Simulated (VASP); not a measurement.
# Ba2CuSO2 (P4/mmm) in VASP: single point with PBE+U

Aim: the single point of Ba2CuSO2 with PBE+U.

Everything below comes from runs of VASP 6.6.1. Logs are shortened: lines on timing, memory, paths and dates and some standing lists are left out, and cuts for length are marked.

## (1) The cell of the first run

The structure is tetragonal, space group P4/mmm (No. 123). The conventional cell has a = 3.898 Å, b = 3.898 Å, c = 7.848 Å, α = 90.00°, β = 90.00°, γ = 90.00°. Ba (site symmetry 4mm) has 4 O at 2.78 Å and 4 S at 3.37 Å and 4 Cu at 3.39 Å within 3.7 Å. Cu (site symmetry 4/mmm) has 4 O at 1.95 Å within 2.6 Å. Within 4.4 Å of S (site symmetry 4/mmm) lie 8 Ba at 3.37 Å and 4 S at 3.90 Å and 2 Cu at 3.92 Å and 8 O at 4.38 Å. O (site symmetry mmm) has 2 Cu at 1.95 Å within 2.6 Å.

## (2) Single point, PBE+U

File INCAR:

```
ALGO     = Normal         # electronic algorithm
EDIFF    = 1E-6           # SCF threshold, eV
ENCUT    = 520            # plane-wave cutoff, eV
GGA      = PE             # functional
ISIF     = 2              # what is computed and relaxed
ISMEAR   = 0              # smearing method
KPAR     = 2            
LASPH    = T              # aspherical terms in the spheres
LCHARG   = F              # write CHGCAR
LDAU     = T              # DFT+U
LDAUJ    = 0 0 0 0      
LDAUL    = -1 2 -1 -1     # shell
LDAUPRINT= 1            
LDAUTYPE = 2            
LDAUU    = 0 4 0 0        # U, eV
LMAXMIX  = 4              # l up to which the mixer works
LREAL    = F              # projectors in reciprocal space
LWAVE    = F              # write WAVECAR
NBANDS   = 34             # bands
NELM     = 150            # most SCF steps
PREC     = Accurate       # precision mode
SIGMA    = 0.15           # smearing width, eV
```

File KPOINTS:

```
k-points
0
Gamma
  14 14 8
```

File POSCAR:

```
Ba2CuSO2
1.0
    3.8982620898      0.0000000000      0.0000000000
    0.0000000000      3.8982620898      0.0000000000
    0.0000000000      0.0000000000      7.8482316016
Ba Cu S O
2 1 1 2
Direct
    0.5000000000      0.5000000000      0.7519106402
    0.5000000000      0.5000000000      0.2480893598
    0.0000000000      0.0000000000      0.5000000000
    0.0000000000      0.0000000000      0.0000000000
    0.0000000000      0.5000000000      0.5000000000
    0.5000000000      0.0000000000      0.5000000000
```

Potentials or basis: VASP PAW PBE potentials, release 64 (Ba_sv, Cu, S, O).

Run with:

```bash
$ cat potpaw_PBE.64/Ba_sv/POTCAR potpaw_PBE.64/Cu/POTCAR potpaw_PBE.64/S/POTCAR potpaw_PBE.64/O/POTCAR > POTCAR
$ mpirun -np 2 vasp_std > vasp.out
```

OUTCAR:

```text
EDIFF = 1E-6
   ENCUT = 520
   GGA = PE
   ISIF = 2
   ISMEAR = 0
   LASPH = T
   LREAL = F
   NELM = 150
   PREC = Accurate

 ion  position               nearest neighbor table
   1  0.500  0.500  0.752-   5 2.78   6 2.78   6 2.78   5 2.78   4 3.37   4 3.37   4 3.37   4 3.37
                             3 3.39   3 3.39   3 3.39   3 3.39   2 3.89   2 3.95
   2  0.500  0.500  0.248-   5 2.78   6 2.78   6 2.78   5 2.78   4 3.37   4 3.37   4 3.37   4 3.37
                             3 3.39   3 3.39   3 3.39   3 3.39   1 3.89   1 3.95
   3  0.000  0.000  0.500-   5 1.95   6 1.95   5 1.95   6 1.95   1 3.39   2 3.39   1 3.39   1 3.39
                             2 3.39   2 3.39   1 3.39   2 3.39
   4  0.000  0.000  0.000-   1 3.37   2 3.37   1 3.37   2 3.37   1 3.37   2 3.37   1 3.37   2 3.37

   5  0.000  0.500  0.500-   3 1.95   3 1.95   1 2.78   2 2.78   1 2.78   2 2.78
   6  0.500  0.000  0.500-   3 1.95   3 1.95   1 2.78   1 2.78   2 2.78   2 2.78

  LATTYP: Found a simple tetragonal cell.
 ALAT       =     3.8982620898
 C/A-ratio  =     2.0132642241

  Lattice vectors:

 A1 = (   3.8982620898,   0.0000000000,   0.0000000000)
 A2 = (   0.0000000000,   3.8982620898,   0.0000000000)
 A3 = (   0.0000000000,   0.0000000000,   7.8482316016)

Analysis of symmetry for initial positions (statically):
=====================================================================
 Subroutine PRICEL returns:
 Original cell was already a primitive cell.

 Routine SETGRP: Setting up the symmetry group for a
 simple tetragonal supercell.

 Subroutine GETGRP returns: Found 16 space group operations
 (whereof 16 operations were pure point group operations)
 out of a pool of 16 trial point group operations.

The static configuration has the point symmetry D_4h.

Analysis of symmetry for dynamics (positions and initial velocities):
=====================================================================
 Subroutine PRICEL returns:
 Original cell was already a primitive cell.

 Routine SETGRP: Setting up the symmetry group for a
 simple tetragonal supercell.

 Subroutine GETGRP returns: Found 16 space group operations
 (whereof 16 operations were pure point group operations)
 out of a pool of 16 trial point group operations.

The dynamic configuration has the point symmetry D_4h.

 Subroutine INISYM returns: Found 16 space group operations
 (whereof 16 operations are pure point group operations),
 and found     1 'primitive' translations

----------------------------------------------------------------------------------------

                                     Primitive cell

  volume of cell :     119.2652

  direct lattice vectors                    reciprocal lattice vectors
     3.898262090  0.000000000  0.000000000     0.256524568  0.000000000  0.000000000
     0.000000000  3.898262090  0.000000000     0.000000000  0.256524568  0.000000000
     0.000000000  0.000000000  7.848231602     0.000000000  0.000000000  0.127417239

  length of vectors
     3.898262090  3.898262090  7.848231602     0.256524568  0.256524568  0.127417239

  position of ions in fractional coordinates (direct lattice)
     0.500000000  0.500000000  0.751910640
     0.500000000  0.500000000  0.248089360
     0.000000000  0.000000000  0.500000000
     0.000000000  0.000000000  0.000000000
     0.000000000  0.500000000  0.500000000
     0.500000000  0.000000000  0.500000000

  ion indices of the primitive-cell ions
   primitive index   ion index
                 1           1
                 2           2
                 3           3
                 4           4
                 5           5
                 6           6

----------------------------------------------------------------------------------------

 KPOINTS: k-points

Automatic generation of k-mesh.
 Grid dimensions read from file:
 generate k-points for:   14   14    8

 Generating k-lattice:

  Cartesian coordinates                     Fractional coordinates (reciprocal lattice)
     0.018323183  0.000000000  0.000000000     0.071428571  0.000000000  0.000000000
     0.000000000  0.018323183  0.000000000     0.000000000  0.071428571  0.000000000
     0.000000000  0.000000000  0.015927155     0.000000000  0.000000000  0.125000000

  Length of vectors
     0.018323183  0.018323183  0.015927155

  Shift w.r.t. Gamma in fractional coordinates (k-lattice)
     0.000000000  0.000000000  0.000000000

 Subroutine IBZKPT returns following result:
 ===========================================

 Found    180 irreducible k-points:

 Following reciprocal coordinates:
            Coordinates               Weight
  0.000000  0.000000  0.000000      1.000000
  0.071429  0.000000  0.000000      4.000000
  0.142857  0.000000  0.000000      4.000000
  0.214286  0.000000  0.000000      4.000000
  0.285714  0.000000  0.000000      4.000000
  0.357143  0.000000  0.000000      4.000000
[... 16 lines left out ...]
  0.285714  0.214286  0.000000      8.000000
  0.357143  0.214286  0.000000      8.000000
 [... further k-points ...]
   k-points           NKPTS =    180   k-points in BZ     NKDIM =    180   number of bands    NBANDS=     34
   number of dos      NEDOS =    301   number of ions     NIONS =      6
   total plane-waves  NPLWV =  54000
   dimension x,y,z NGX =    30 NGY =   30 NGZ =   60
   dimension x,y,z NGXF=    60 NGYF=   60 NGZF=  120
   ions per type =               2   1   1   2
   NGX,Y,Z   is equivalent  to a cutoff of  12.79, 12.79, 12.71 a.u.
   NGXF,Y,Z  is equivalent  to a cutoff of  25.59, 25.59, 25.42 a.u.
 SYSTEM =  unknown system
   PREC   = accura    normal or accurate (medium, high low for compatibility)
   ISTART =      0    job   : 0-new  1-cont  2-samecut
   ICHARG =      2    charge: 1-file 2-atom 10-const
   ISPIN  =      1    spin polarized calculation?
   LNONCOLLINEAR =      F non collinear calculations
   LSORBIT =      F    spin-orbit coupling
   LASPH  =      T    aspherical Exc in radial PAW
   ENCUT  =  520.0 eV  38.22 Ry    6.18 a.u.   7.25  7.25 14.59*2*pi/ulx,y,z
   NELM   =    150;   NELMIN=  2; NELMDL= -5     # of ELM steps
   EDIFF  = 0.1E-05   stopping-criterion for ELM
   LREAL  =      F    real-space projection
   EDIFFG = 0.1E-04   stopping-criterion for IOM
   NSW    =      0    number of steps for IOM
   IBRION =     -1    ionic relax: 0-MD 1-quasi-New 2-CG
   NFREE  =      0    steps in history (QN), initial steepest desc. (CG)
   ISIF   =      2    stress and relaxation
   ISYM   =      2    0-nonsym 1-usesym 2-fastsym
   POTIM  = 0.5000    time-step for ionic-motion
   TEBEG  =    0.0;   TEEND  =   0.0 temperature during run
   PSTRESS=    0.0 pullay stress
   NELECT =      49.0000    total number of electrons
   NUPDOWN=      -1.0000    fix difference up-down
   EMIN   =  10.00;   EMAX   =-10.00  energy-range for DOS
   EFERMI =   0.00;   METHOD = LEGACY
   ISMEAR =     0;   SIGMA  =   0.15  broadening in eV -4-tet -1-fermi 0-gaus
   EFERMI_NEDOS =   21; number of points for ismear=-14 and -15
   IALGO  =     38    algorithm
   IMIX   =      4    mixing-type and parameters
     AMIX     =   0.40;   BMIX     =  1.00
     AMIX_MAG =   1.60;   BMIX_MAG =  1.00
  volume/ion in A,a.u.               =      19.88       134.14
  Fermi-wavevector in a.u.,A,eV,Ry     =   1.217033  2.299858 20.152521  1.481168
  Thomas-Fermi vector in A             =   2.352367
   LORBIT       =      0    0 simple, 1 ext, 2 COOP (PROOUT), +10 PAW based schemes
 LDA+U is selected, type is set to LDAUTYPE =  2
   angular momentum for each species LDAUL =    -1    2   -1   -1
   U (eV)           for each species LDAUU =   0.0  4.0  0.0  0.0
   J (eV)           for each species LDAUJ =   0.0  0.0  0.0  0.0
   GGA     = PE    functional components
   LHFCALC =     F    Hartree Fock is set to
   AEXX    =    0.0000 exact exchange contribution
   IVDW    =     0    specifies the selected vdW correction
   LEPSILON=     F    determine dielectric tensor
   LRPA    =     F    only Hartree local field effects (RPA)
 non-spin polarized calculation
 Gauss-broadening in eV      SIGMA  =   0.15
  energy-cutoff  :      520.00
  volume of cell :      119.27
 maximum number of plane-waves:      3250
 NGX is ok and might be reduce to    30

atom =   3  type =  2  l = 2

 onsite density matrix

spin component  1

  0.9787  0.0000  0.0000  0.0000  0.0000
  0.0000  0.9661  0.0000  0.0000 -0.0000
  0.0000  0.0000  0.9290  0.0000 -0.0000
  0.0000  0.0000  0.0000  0.9661  0.0000
  0.0000 -0.0000 -0.0000  0.0000  0.7936

spin component  2

  0.9787  0.0000  0.0000  0.0000  0.0000
  0.0000  0.9661  0.0000  0.0000 -0.0000
  0.0000  0.0000  0.9290  0.0000 -0.0000
  0.0000  0.0000  0.0000  0.9661  0.0000
  0.0000 -0.0000 -0.0000  0.0000  0.7936

 occupancies and eigenvectors

  o =  0.7936  v =  0.0000  0.0000  0.0000  0.0000  1.0000  0.0000  0.0000  0.0000  0.0000  0.0000      0.0000  0.0000  0.0000  0.0000  0.0000  0.0000  0.0000  0.0000  0.0000  0.0000
  o =  0.7936  v =  0.0000  0.0000  0.0000  0.0000  0.0000  0.0000  0.0000  0.0000  0.0000  1.0000      0.0000  0.0000  0.0000  0.0000  0.0000  0.0000  0.0000  0.0000  0.0000  0.0000
  o =  0.9290  v =  0.0000 -0.0000  1.0000  0.0000 -0.0000  0.0000  0.0000  0.0000  0.0000  0.0000      0.0000  0.0000  0.0000  0.0000  0.0000  0.0000  0.0000  0.0000  0.0000  0.0000
  o =  0.9290  v =  0.0000  0.0000  0.0000  0.0000  0.0000  0.0000 -0.0000  1.0000  0.0000 -0.0000      0.0000  0.0000  0.0000  0.0000  0.0000  0.0000  0.0000  0.0000  0.0000  0.0000
  o =  0.9661  v =  0.0000  0.0000  0.0000  0.0000  0.0000  0.0000 -0.9886 -0.0000  0.1506  0.0000      0.0000  0.0000  0.0000  0.0000  0.0000  0.0000  0.0000  0.0000  0.0000  0.0000
  o =  0.9661  v =  0.0000 -0.9886 -0.0000  0.1506  0.0000  0.0000  0.0000  0.0000  0.0000  0.0000      0.0000  0.0000  0.0000  0.0000  0.0000  0.0000  0.0000  0.0000  0.0000  0.0000
  o =  0.9661  v =  0.0000  0.0000  0.0000  0.0000  0.0000  0.0000  0.1506 -0.0000  0.9886 -0.0000      0.0000  0.0000  0.0000  0.0000  0.0000  0.0000  0.0000  0.0000  0.0000  0.0000
  o =  0.9661  v =  0.0000  0.1506 -0.0000  0.9886 -0.0000  0.0000  0.0000  0.0000  0.0000  0.0000      0.0000  0.0000  0.0000  0.0000  0.0000  0.0000  0.0000  0.0000  0.0000  0.0000
  o =  0.9787  v =  1.0000  0.0000  0.0000  0.0000  0.0000  0.0000  0.0000  0.0000  0.0000  0.0000      0.0000  0.0000  0.0000  0.0000  0.0000  0.0000  0.0000  0.0000  0.0000  0.0000
  o =  0.9787  v =  0.0000  0.0000  0.0000  0.0000  0.0000  1.0000  0.0000  0.0000  0.0000  0.0000      0.0000  0.0000  0.0000  0.0000  0.0000  0.0000  0.0000  0.0000  0.0000  0.0000

 number of electron      49.0000016 magnetization

 Free energy of the ion-electron system (eV)
  ---------------------------------------------------
  ext. energy  EPLUGINS =         0.00000000
  ---------------------------------------------------
  free energy    TOTEN  =       -30.51511273 eV

  energy without entropy =      -30.50095480  energy(sigma->0) =      -30.50803376

 E-fermi :   3.0716     XC(G=0):  -9.8956

 val. band max:        3.0115095191   @ k =   0.2857   0.1429   0.5000
 cond. band min:       3.0915000754   @ k =   0.3571   0.1429   0.0000
 fundamental gap:      0.0799905563
 Fermi energy:         3.0715996291

 k-point     1 :       0.0000    0.0000    0.0000
  band No.  band energies     occupation
      1     -23.5365      2.00000
      2     -23.4407      2.00000
      3     -14.8627      2.00000
      4     -13.6214      2.00000
      5      -9.0219      2.00000
      6      -8.4999      2.00000
[... 26 lines left out ...]
     33       9.9100      0.00000
     34       9.9515      0.00000
[... 820 lines left out ...]
      4     -13.9453      2.00000
      5      -9.2604      2.00000
      6      -9.0730      2.00000
[... 26 lines left out ...]
     33       9.8246      0.00000
     34      10.5983      0.00000

 [... further k-points ...]

------------------------ aborting loop because EDIFF is reached ----------------------------------------

  FORCE on cell =-STRESS in cart. coord.  units (eV):
  Direction    XX          YY          ZZ          XY          YZ          ZX
  --------------------------------------------------------------------------------------
  -------------------------------------------------------------------------------------
  Total        3.3575819      3.3575819     -3.2222844      0.0000000     -0.0000000     -0.0000000
  in kB       45.1048579     45.1048579    -43.2873067      0.0000000     -0.0000000     -0.0000000
  external PRESSURE =      15.6408030 kB  Pullay stress =       0.0000000 kB

 VOLUME and BASIS-vectors are now :
 -----------------------------------------------------------------------------
  energy-cutoff  :      520.00
  volume of cell :      119.27
      direct lattice vectors                 reciprocal lattice vectors
     3.898262090  0.000000000  0.000000000     0.256524568  0.000000000  0.000000000
     0.000000000  3.898262090  0.000000000     0.000000000  0.256524568  0.000000000
     0.000000000  0.000000000  7.848231602     0.000000000  0.000000000  0.127417239

 POSITION                                       TOTAL-FORCE (eV/Angst)
 -----------------------------------------------------------------------------------
      1.94913      1.94913      5.90117        -0.000000      0.000000      0.072965
      1.94913      1.94913      1.94706         0.000000     -0.000000     -0.072965
      0.00000      0.00000      3.92412         0.000000      0.000000     -0.000000
      0.00000      0.00000      0.00000         0.000000      0.000000     -0.000000
      0.00000      1.94913      3.92412         0.000000      0.000000     -0.000000
      1.94913      0.00000      3.92412         0.000000      0.000000     -0.000000
 -----------------------------------------------------------------------------------
    total drift:                                0.000000      0.000000      0.000000

  FREE ENERGIE OF THE ION-ELECTRON SYSTEM (eV)
  ---------------------------------------------------
  free  energy   TOTEN  =       -30.5151127258 eV

  energy  without entropy=      -30.5009548020  energy(sigma->0) =      -30.50803376
```

It took 4.2 min on 2 MPI ranks of Intel Xeon 6975P-C (Granite Rapids), shared host; peak memory 0.75 GiB.

Results:

| Item | Value |
| --- | --- |
| Free energy | -30.5151 eV |
| Pressure | 1.6 GPa |
| Largest force | 0.073 eV/Å |
| Band gap on the k mesh | zero (an odd number of electrons rules out a gap without spin polarisation) |

Forces in eV/Å, atoms in the order of the input:
```
Ba   0.000  0.000  0.073
Ba   0.000  0.000 -0.073
Cu   0.000  0.000  0.000
S    0.000  0.000  0.000
O    0.000  0.000  0.000
O    0.000  0.000  0.000
```

Levels at points of the mesh, in eV from the Fermi level:
```csv
k point,band 20,band 21,band 22,band 23,band 24,band 25,band 26,band 27,band 28,band 29
"(0.00, 0.00, 0.00)",-2.14,-1.30,-1.30,-1.20,-0.13,-0.13,1.42,2.50,3.85,4.23
"(0.50, 0.00, 0.00)",-1.55,-1.34,-1.15,-0.98,-0.70,-0.22,3.36,3.80,4.39,4.83
"(0.50, 0.50, 0.00)",-1.79,-1.50,-1.22,-1.22,-0.46,2.09,3.34,3.44,4.57,5.91
"(0.00, 0.00, 0.50)",-2.14,-1.70,-1.23,-1.23,-0.25,-0.25,2.55,3.07,3.17,3.32
"(0.50, 0.00, 0.50)",-1.99,-1.13,-1.06,-1.05,-0.60,-0.23,2.88,4.02,4.46,4.96
"(0.50, 0.50, 0.50)",-1.39,-1.27,-0.91,-0.91,-0.46,1.47,2.09,4.45,5.15,5.15
```

Eigenvalues of the final occupation matrices:
```tsv
site	spin	trace	eigenvalues
site 3 d	1	4.63	0.79 0.93 0.97 0.97 0.98
site 3 d	2	4.63	0.79 0.93 0.97 0.97 0.98
```

Caveat: the stress differs along the axes, from -4 to 5 GPa; spin-orbit coupling is left out, which moves the levels of the heavy elements; an odd number of electrons without spin polarisation forces a metal; a magnetic or distorted state may lie lower; U without spin polarisation on a metal has little footing.

The gap in the log of VASP goes by the Fermi energy; the results here count the filled bands.